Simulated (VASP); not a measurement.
# Ti7C8N7 in VASP: notebook

The runs below take Ti7C8N7 through single point, with PBE.

All numbers are computed with VASP 6.6.1; they aren't measurements. Logs are shortened: lines on timing, memory, paths and dates and some standing lists are left out, and cuts for length are marked.

### Step 1. The cell of the first run

The cell holds a disordered packing, 22 atoms: a = 6.077 Å, b = 5.784 Å, c = 6.006 Å, α = 91.08°, β = 90.95°, γ = 89.51°.

### Step 2. Single point, PBE

Input file INCAR:

```
ALGO = Normal
EDIFF = 1E-6
ENCUT = 520
GGA = PE
ISIF = 2
ISMEAR = -1
ISYM = 0
LASPH = True
LCHARG = True
LELF = True
LREAL = Auto
LVHAR = True
LWAVE = False
NBANDS = 92
NELM = 80
PREC = Accurate
SIGMA = 0.3447
```

Input file KPOINTS:

```
Automatic mesh
0
Gamma
  1 1 1
  0.25 0.25 0.25
```

Input file POSCAR:

```
Ti7C8N7
1.0
    6.0763510000      0.0252470000     -0.0498070000
    0.0252470000      5.7832080000     -0.0553630000
   -0.0498070000     -0.0553630000      6.0055170000
C Ti N
8 7 7
Direct
    0.7226857269      0.2439002338      0.6750434403
    0.4500426794      0.1484869458      0.3844466610
    0.7175665538      0.6251722911      0.8957570599
   -0.1313840982     -0.1733736851     -0.0741675255
    0.2124223072      0.2447283379      0.9371404681
    0.1936592189      0.4377823279      0.4131563574
    0.2198053913      0.2104262263      0.3358030082
    0.8339005240      0.0970824383      0.3428900224
    0.8865198278      0.5181249168      0.2372907849
    0.1147636347      0.6301070556      0.7615483645
    0.4737273323      0.9058218683      0.9740163842
    0.6528829987      0.7977717784      0.5185135905
    0.0717924072      1.1477463410      0.6350516442
    0.5367449643      0.3831133018      0.0984251578
    0.1716075883      0.8578151880      0.3558375543
    0.5599023985      0.2588176774      0.5389577586
    0.3274335942     -0.1362779841      0.6940156405
    0.2489474726      0.6287071978      1.1122170570
    0.8720069544     -0.1098852889      0.1479522031
    0.6956398980      0.1401660520      0.8917012057
   -0.1790509488      0.5820972068      0.6626939291
    0.1257267864      0.1288785444      0.1221691949
```

Potentials or basis: VASP PAW PBE potentials, release 64 (C, Ti_sv, N).

Launch:

```bash
$ cat potpaw_PBE.64/C/POTCAR potpaw_PBE.64/Ti_sv/POTCAR potpaw_PBE.64/N/POTCAR > POTCAR
$ mpirun -np 1 vasp_std > vasp.out
```

OUTCAR:

```text
EDIFF = 1E-6
   ENCUT = 520
   GGA = PE
   ISIF = 2
   ISMEAR = -1
   ISYM = 0
   LASPH = True
   LREAL = Auto
   NELM = 80
   PREC = Accurate

 ion  position               nearest neighbor table
   1  0.723  0.244  0.675-  16 1.28  20 1.46  13 2.20
   2  0.450  0.148  0.384-  16 1.30   7 1.47  14 2.28  15 2.40
   3  0.718  0.625  0.896-   4 1.50  21 1.56  14 2.19  11 2.24   9 2.37
   4  0.869  0.827  0.926-  19 1.38   3 1.50  10 2.12  11 2.46
   5  0.212  0.245  0.937-  22 1.42  13 2.06  14 2.32
   6  0.194  0.438  0.413-   7 1.39   9 2.18  13 2.30  10 2.40  15 2.46
   7  0.220  0.210  0.336-   6 1.39   2 1.47  22 1.47  13 2.06  15 2.07
   8  0.834  0.097  0.343-  19 1.68  13 2.27  12 2.34  15 2.47
   9  0.887  0.518  0.237-   6 2.18  19 2.23   3 2.37  14 2.40  15 2.71  12 2.72
  10  0.115  0.630  0.762-  21 1.89  17 1.93   4 2.12  18 2.25   6 2.40  15 2.82  13 2.89
  11  0.474  0.906  0.974-  17 1.90  20 1.99   3 2.24  18 2.29   4 2.46  14 2.87
  12  0.653  0.798  0.519-  21 1.83  17 2.28   8 2.34   9 2.72
  13  0.072  0.148  0.635-   7 2.06   5 2.06   1 2.20   8 2.27  17 2.28   6 2.30  15 2.43  10 2.89

  14  0.537  0.383  0.098-  20 2.10   3 2.19  18 2.25   2 2.28   5 2.32   9 2.40  11 2.87
  15  0.172  0.858  0.356-  18 2.01   7 2.07  22 2.14  19 2.20  17 2.23   2 2.40  13 2.43   6 2.46
                             8 2.47   9 2.71  10 2.82
  16  0.560  0.259  0.539-   1 1.28   2 1.30
  17  0.327  0.864  0.694-  11 1.90  10 1.93  15 2.23  13 2.28  12 2.28
  18  0.249  0.629  0.112-  15 2.01  14 2.25  10 2.25  11 2.29
  19  0.872  0.890  0.148-   4 1.38   8 1.68  15 2.20   9 2.23
  20  0.696  0.140  0.892-   1 1.46  11 1.99  14 2.10
  21  0.821  0.582  0.663-   3 1.56  12 1.83  10 1.89
  22  0.126  0.129  0.122-   5 1.42   7 1.47  15 2.14

IMPORTANT INFORMATION: All symmetrisations will be switched off!
NOSYMM: (Re-)initialisation of all symmetry stuff for point group C_1.

----------------------------------------------------------------------------------------

                                     Primitive cell

  volume of cell :     211.0020

  direct lattice vectors                    reciprocal lattice vectors
     6.076351000  0.025247000 -0.049807000     0.164586522 -0.000705509  0.001358501
     0.025247000  5.783208000 -0.055363000    -0.000705509  0.172932696  0.001588362
    -0.049807000 -0.055363000  6.005517000     0.001358501  0.001588362  0.166539467

  length of vectors
     6.076607575  5.783528097  6.005978708     0.164593640  0.172941429  0.166552582

  position of ions in fractional coordinates (direct lattice)
     0.722685727  0.243900234  0.675043440
     0.450042679  0.148486946  0.384446661
     0.717566554  0.625172291  0.895757060
     0.868615902  0.826626315  0.925832474
     0.212422307  0.244728338  0.937140468
     0.193659219  0.437782328  0.413156357
[... 14 lines left out ...]
     0.820949051  0.582097207  0.662693929
     0.125726786  0.128878544  0.122169195

  ion indices of the primitive-cell ions
   primitive index   ion index
                 1           1
                 2           2
                 3           3
                 4           4
                 5           5
                 6           6
[... 14 lines left out ...]
                21          21
                22          22

----------------------------------------------------------------------------------------

 KPOINTS: Automatic mesh

Automatic generation of k-mesh.
 Grid dimensions read from file:
 generate k-points for:    1    1    1

 Generating k-lattice:

  Cartesian coordinates                     Fractional coordinates (reciprocal lattice)
     0.164586522 -0.000705509  0.001358501     1.000000000  0.000000000  0.000000000
    -0.000705509  0.172932696  0.001588362    -0.000000000  1.000000000  0.000000000
     0.001358501  0.001588362  0.166539467     0.000000000  0.000000000  1.000000000

  Length of vectors
     0.164593640  0.172941429  0.166552582

  Shift w.r.t. Gamma in fractional coordinates (k-lattice)
     0.250000000  0.250000000  0.250000000

 Subroutine IBZKPT returns following result:
 ===========================================

 Found      1 irreducible k-points:

 Following reciprocal coordinates:
            Coordinates               Weight
  0.250000  0.250000  0.250000      2.000000
   k-points           NKPTS =      1   k-points in BZ     NKDIM =      1   number of bands    NBANDS=     92
   number of dos      NEDOS =    301   number of ions     NIONS =     22
   total plane-waves  NPLWV = 110592
   dimension x,y,z NGX =    48 NGY =   48 NGZ =   48
   dimension x,y,z NGXF=    96 NGYF=   96 NGZF=   96
   ions per type =               8   7   7
   NGX,Y,Z   is equivalent  to a cutoff of  13.13, 13.80, 13.29 a.u.
   NGXF,Y,Z  is equivalent  to a cutoff of  26.26, 27.59, 26.57 a.u.
 SYSTEM =  unknown system
   PREC   = accura    normal or accurate (medium, high low for compatibility)
   ISTART =      0    job   : 0-new  1-cont  2-samecut
   ICHARG =      2    charge: 1-file 2-atom 10-const
   ISPIN  =      1    spin polarized calculation?
   LNONCOLLINEAR =      F non collinear calculations
   LSORBIT =      F    spin-orbit coupling
   LASPH  =      T    aspherical Exc in radial PAW
   ENCUT  =  520.0 eV  38.22 Ry    6.18 a.u.  11.30 10.75 11.17*2*pi/ulx,y,z
   NELM   =     80;   NELMIN=  2; NELMDL= -5     # of ELM steps
   EDIFF  = 0.1E-05   stopping-criterion for ELM
   LREAL  =      T    real-space projection
   EDIFFG = 0.1E-04   stopping-criterion for IOM
   NSW    =      0    number of steps for IOM
   IBRION =     -1    ionic relax: 0-MD 1-quasi-New 2-CG
   NFREE  =      0    steps in history (QN), initial steepest desc. (CG)
   ISIF   =      2    stress and relaxation
   ISYM   =      0    0-nonsym 1-usesym 2-fastsym
   POTIM  = 0.5000    time-step for ionic-motion
   TEBEG  =    0.0;   TEEND  =   0.0 temperature during run
   PSTRESS=    0.0 pullay stress
   NELECT =     151.0000    total number of electrons
   NUPDOWN=      -1.0000    fix difference up-down
   EMIN   =  10.00;   EMAX   =-10.00  energy-range for DOS
   EFERMI =   0.00;   METHOD = LEGACY
   ISMEAR =    -1;   SIGMA  =   0.34  broadening in eV -4-tet -1-fermi 0-gaus
   EFERMI_NEDOS =   21; number of points for ismear=-14 and -15
   IALGO  =     38    algorithm
   IMIX   =      4    mixing-type and parameters
     AMIX     =   0.40;   BMIX     =  1.00
     AMIX_MAG =   1.60;   BMIX_MAG =  1.00
  volume/ion in A,a.u.               =       9.59        64.72
  Fermi-wavevector in a.u.,A,eV,Ry     =   1.464328  2.767178 29.174368  2.144256
  Thomas-Fermi vector in A             =   2.580317
   LORBIT       =      0    0 simple, 1 ext, 2 COOP (PROOUT), +10 PAW based schemes
   GGA     = PE    functional components
   LHFCALC =     F    Hartree Fock is set to
   AEXX    =    0.0000 exact exchange contribution
   IVDW    =     0    specifies the selected vdW correction
   LEPSILON=     F    determine dielectric tensor
   LRPA    =     F    only Hartree local field effects (RPA)
 non-spin polarized calculation
  energy-cutoff  :      520.00
  volume of cell :      211.00
 maximum number of plane-waves:      5677
 NGX is ok and might be reduce to    48
   NGX = 23   NGY = 21   NGZ = 23

 number of electron     150.9999999 magnetization

 Free energy of the ion-electron system (eV)
  ---------------------------------------------------
  ext. energy  EPLUGINS =         0.00000000
  ---------------------------------------------------
  free energy    TOTEN  =      -178.36333732 eV

  energy without entropy =     -174.37047429  energy(sigma->0) =     -176.36690581

 E-fermi :   8.6180     XC(G=0): -12.0932

 val. band max:        8.5545312714   @ k =   0.2500   0.2500   0.2500
 cond. band min:       8.8266630069   @ k =   0.2500   0.2500   0.2500
 fundamental gap:      0.2721317355
 Fermi energy:         8.6180280715

 k-point     1 :       0.2500    0.2500    0.2500
  band No.  band energies     occupation
      1     -48.8265      2.00000
      2     -48.6274      2.00000
      3     -48.5277      2.00000
      4     -48.4904      2.00000
      5     -48.3981      2.00000
      6     -48.2420      2.00000
[... 79 lines left out ...]
     86      10.2977      0.01519
     87      10.4135      0.01088
 [bands above 87 left out]

------------------------ aborting loop because EDIFF is reached ----------------------------------------

  FORCE on cell =-STRESS in cart. coord.  units (eV):
  Direction    XX          YY          ZZ          XY          YZ          ZX
  --------------------------------------------------------------------------------------
  -------------------------------------------------------------------------------------
  Total       15.8258388     10.1046374      4.2912187      3.6533479      9.8232920     -1.5385494
  in kB      120.1685170     76.7263780     32.5840162     27.7405452     74.5900703    -11.6824898
  external PRESSURE =      76.4929704 kB  Pullay stress =       0.0000000 kB

 VOLUME and BASIS-vectors are now :
 -----------------------------------------------------------------------------
  energy-cutoff  :      520.00
  volume of cell :      211.00
      direct lattice vectors                 reciprocal lattice vectors
     6.076351000  0.025247000 -0.049807000     0.164586522 -0.000705509  0.001358501
     0.025247000  5.783208000 -0.055363000    -0.000705509  0.172932696  0.001588362
    -0.049807000 -0.055363000  6.005517000     0.001358501  0.001588362  0.166539467

 POSITION                                       TOTAL-FORCE (eV/Angst)
 -----------------------------------------------------------------------------------
      4.36383      1.39140      4.00449         0.263831     -1.929390      2.846938
      2.71922      0.84881      2.27816         0.491121     -2.650634     -1.434460
      4.33135      3.58403      5.30913         2.241479      0.764089     -1.856100
      5.25277      4.75122      5.47107        -0.952507      1.048054      2.791648
      1.25025      1.36879      5.60388        -0.289659     -0.943878      1.895781
      1.16722      2.51380      2.44734        -2.251771      2.275352      1.924026
[... 14 lines left out ...]
      4.97006      3.35043      3.90670        -1.665823     -3.560375      0.440267
      0.76113      0.74174      0.72029         4.002561      3.333337     -2.500039
 -----------------------------------------------------------------------------------
    total drift:                                0.003826     -0.025236     -0.025116

  FREE ENERGIE OF THE ION-ELECTRON SYSTEM (eV)
  ---------------------------------------------------
  free  energy   TOTEN  =      -178.3633373220 eV

  energy  without entropy=     -174.3704742938  energy(sigma->0) =     -176.36690581
```

It took 2.5 min on 1 thread of Intel Xeon 8259CL, shared host; peak memory 0.32 GiB.

Results:

* Free energy: -178.3633 eV
* Pressure: 7.6 GPa
* Largest force: 5.778 eV/Å
* Band gap on the k mesh: zero (an odd number of electrons rules out a gap without spin polarisation)

Forces in eV/Å, atoms in the order of the input:
```
C    0.264 -1.929  2.847
C    0.491 -2.651 -1.434
C    2.241  0.764 -1.856
C   -0.953  1.048  2.792
C   -0.290 -0.944  1.896
C   -2.252  2.275  1.924
C    1.405  2.212 -1.035
C    1.041 -2.079 -2.232
Ti   1.892 -0.080 -0.318
Ti   1.983 -2.142  1.530
Ti  -0.529 -0.884  0.645
Ti  -1.387  2.876 -1.821
Ti  -1.780  0.675  1.623
Ti  -2.377 -0.132 -0.295
Ti   0.884 -2.867 -1.012
N   -2.282  1.199 -0.063
N   -0.155  0.289 -1.799
N    0.903  1.078 -1.452
N   -1.103 -1.592  4.957
N   -0.334  3.112 -2.837
N   -1.666 -3.560  0.440
N    4.003  3.333 -2.500
```

Caveat: the k points lie up to 1.09 Å⁻¹ apart, too coarse for converged energies and pressures of a metal; the atoms stand as in a frame of molecular dynamics; so wide a smearing shifts energies and pressures; an odd number of electrons without spin polarisation forces a metal; a magnetic or distorted state may lie lower.

[end of part 1 of 2]

The gap in the log of VASP goes by the Fermi energy; the results here count the filled bands.